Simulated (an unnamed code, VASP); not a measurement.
One calculation of Y, two programs

INCAR

```
ALGO     = Normal         # electronic algorithm
EDIFF    = 1E-6           # SCF threshold, eV
ENCUT    = 520            # plane-wave cutoff, eV
GGA      = PE             # functional
ISIF     = 2              # what is computed and relaxed
ISMEAR   = -1             # smearing method
LASPH    = T              # aspherical terms in the spheres
LCHARG   = T              # write CHGCAR
LELF     = T              # ELF
LREAL    = F              # projectors in reciprocal space
LVHAR    = T            
LWAVE    = F              # write WAVECAR
NBANDS   = 30             # bands
NELM     = 80             # most SCF steps
PREC     = Accurate       # precision mode
SIGMA    = 0.08           # smearing width, eV
```

KPOINTS

```
k-points
0
Gamma
  10 10 3
```

POSCAR

```
Y
1.0
    3.4787162767      0.0000000000      0.0000000000
   -1.7393581383      3.0126566682      0.0000000000
    0.0000000000      0.0000000000     11.1799858700
Y
4
Direct
    0.0000000000      0.0000000000      0.0000000000
    0.0000000000      0.0000000000      0.5000000000
    0.3333333333      0.6666666667      0.2500000000
    0.6666666667      0.3333333333      0.7500000000
```

Input for the unnamed code:

```yaml
crystal:
  lattice:
    - [3.4787162767, 0.0, 0.0]
    - [-1.7393581383, 3.0126566682, 0.0]
    - [0.0, 0.0, 11.17998587]
  atoms:
    - { symbol: "Y", position: [0.0, 0.0, 0.0] }
    - { symbol: "Y", position: [0.0, 0.0, 0.5] }
    - { symbol: "Y", position: [0.3333333333, 0.6666666667, 0.25] }
    - { symbol: "Y", position: [0.6666666667, 0.3333333333, 0.75] }
kpoints:
  mp_grid: { grid: [10, 10, 3] }
scf:
  occupations: { method: fermi_dirac, width: 0.08 }
hamiltonian:
  xc: pbe
  pseudopotentials: { kind: paw }
output:
  forces: true
  stress: true
  eigenvalues: true
  populations: true
```

Change from the starting cell: volume scaled by 0.9, PAW files.

Alike in both runs: task single point; functional PBE; k mesh 10 × 10 × 3; occupations fermi-dirac, width 0.08 eV; no spin polarisation.

|  | VASP | unnamed code |
| --- | --- | --- |
| version | VASP 6.6.1 | unnamed code |
| potentials or method | VASP PAW PBE potentials, release 64 (Y_sv) | PAW with the unnamed code's default frozen-core files, scalar-relativistic |
| plane-wave cutoff (eV) | 520 | 420 |
| valence electrons in the cell | 44 | 44 |

```csv
,VASP,unnamed code,unnamed code less VASP
pressure (GPa),4.7,4.8,+0.13
```

Cost of the runs:

|  | unnamed code | VASP |
| --- | --- | --- |
| wall time | 3.9 s | not given |
| run on | 1 thread | 1 core |
| processor | Arm Neoverse V2 | AMD EPYC 9755 |
| launch command | `dft run input.yaml --threads 1 --pin off --max-ram 3072MiB --backend cpu --events-out ev --progress --plain --runs-dir out` | `mpirun -np 1 vasp_std > vasp.out` |

Each run was timed once on a host shared with other jobs, which can slow it. A time includes anything else that the run computed. The unnamed code was a development build. These times show the scale of the cost.
